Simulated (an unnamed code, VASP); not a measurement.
**Sc in VASP and in the unnamed code**

```xyz
2
Lattice="3.3525 0.0000 0.0000 -1.6763 2.9034 0.0000 0.0000 0.0000 5.3427" Properties=species:S:1:pos:R:3 pbc="T T T"
Sc    1.6763    0.9678    4.0070
Sc    0.0000    1.9356    1.3357
```

Change from the starting cell: volume scaled by 1.04.

Alike in both runs: task single point; functional pbe exchange, lyp correlation; k mesh 7 × 7 × 4; occupations fermi-dirac, width 0.01 eV; non-collinear spin.

|  | VASP | unnamed code |
| --- | --- | --- |
| version | VASP 6.6.1 | unnamed code |
| potentials or method | VASP PAW PBE potentials, release 64 (Sc_sv), cutoff 500 eV | all-electron LAPW, point nuclei |

```tsv
	VASP	unnamed code	unnamed code less VASP
gap on the k mesh at the Fermi level (eV)	none	none	-
pressure (GPa)	-2.0	-2.0	0.00
traceless stress, the component that is largest in VASP (GPa)	-1.54	-1.54	-0.002
net moment per atom (μB)	0.00	0.00	0.000
```

VASP's potentials were made for PBE, not for pbe exchange, lyp correlation. A gap of «none» marks a metal or a gap that the smearing closes. The unnamed code ran all-electron here, and VASP with PAW potentials.

Noted on the unnamed code's run: the k mesh is thin for a metal, which can move the energy by tens of meV per atom.

Cost of the runs:

- unnamed code: 72 s of wall time on 1 thread of an Intel Xeon Platinum 8488C (Sapphire Rapids), started by `dft run input.yaml --threads 1 --pin off --max-ram 2560MiB --backend cpu --events-out ev --progress --plain --runs-dir out`.

Each time is that of a single run on a host shared with other jobs, which can slow it. A run may also have computed things that aren't shown. The unnamed code was a development build. These times show the scale of the cost.
